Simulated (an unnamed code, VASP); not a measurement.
One calculation of LiGa, two programs

Contents of INCAR:

```
PREC     = Accurate       # precision mode
ENCUT    = 600            # plane-wave cutoff, eV
EDIFF    = 1E-6           # SCF threshold, eV
ISMEAR   = -1             # smearing method
SIGMA    = 0.15           # smearing width, eV
LREAL    = False          # projectors in reciprocal space
LASPH    = True           # aspherical terms in the spheres
NELM     = 100            # most SCF steps
ALGO     = Normal         # electronic algorithm
ISIF     = 3              # what is computed and relaxed
LWAVE    = False          # write WAVECAR
LCHARG   = False          # write CHGCAR
IBRION   = 2              # ionic algorithm
NSW      = 80             # ionic steps
EDIFFG   = -0.001         # ionic threshold
```

The input KPOINTS:

```
Automatic mesh
0
Gamma
  12 12 12
```

Contents of POSCAR:

```
LiGa
1.0
    0.0000000000      3.0251411808      3.0251411808
    3.0251411808      0.0000000000      3.0251411808
    3.0251411808      3.0251411808      0.0000000000
Li Ga
2 2
Direct
    0.0000000000      0.0000000000      0.0000000000
    0.2500000000      0.2500000000      0.2500000000
    0.5000000000      0.5000000000      0.5000000000
    0.7500000000      0.7500000000      0.7500000000
```

Input for the unnamed code:

```yaml
crystal:
  lattice:
    - [0.0, 3.0251411797, 3.0251411797]
    - [3.0251411797, 0.0, 3.0251411797]
    - [3.0251411797, 3.0251411797, 0.0]
  atoms:
    - { symbol: Li, position: [0.0, 0.0, 0.0] }
    - { symbol: Li, position: [0.25, 0.25, 0.25] }
    - { symbol: Ga, position: [0.5, 0.5, 0.5] }
    - { symbol: Ga, position: [0.75, 0.75, 0.75] }
basis:
  ecutwfc: 420
kpoints:
  mp_grid: { grid: [12, 12, 12] }
hamiltonian:
  xc: lda
scf:
  occupations: { method: fermi_dirac, width: 0.15 }
output:
  forces: true
  stress: true
  eigenvalues: true
relax:
  adjacent_minimum: "off"
  f_tol: 0.001
  max_steps: 60
  cell: { stress_tol: 0.01 }
```

Alike in both runs: task relaxation of cell and atoms; functional LDA; k mesh 12 × 12 × 12; occupations fermi-dirac, width 0.15 eV; no spin polarisation.

|  | VASP | unnamed code |
| --- | --- | --- |
| version | VASP 6.6.1 | unnamed code |
| potentials or method | VASP PAW LDA potentials, release 64 (Li_sv, Ga_d) | scalar-relativistic, plane waves, PAW |
| plane-wave cutoff (eV) | 600 | 420 |
| valence electrons in the cell | 32 | 32 |

```tsv
	VASP	unnamed code	unnamed code less VASP
gap on the k mesh at the Fermi level, each at its own relaxed structure (eV)	none	none	-
relaxed volume (Å³/atom)	13.87	13.87	+0.001
relaxed length of the cell vector where the two differ most in proportion (Å)	4.281	4.282	+0.0001
```

LDA's correlation is that of Perdew and Zunger in VASP and of Perdew and Wang (1992) in the unnamed code. A gap of «none» marks a metal or a gap that the smearing closes.

Noted on VASP's run: the cutoff is under 1.25 times that of the potentials, so the pressure is a little rough.

How long it took:

- unnamed code: 20 s of wall time on 1 thread of an Arm Neoverse V1, started by `dft run input.yaml --threads 1 --pin off --max-ram 3072MiB --backend cpu --events-out ev --progress --plain --runs-dir out`.

Each run was timed once on a host shared with other jobs, which can slow it. The unnamed code's time covers its whole relaxation, of 4 steps. The unnamed code was a development build. These times show the scale of the cost.
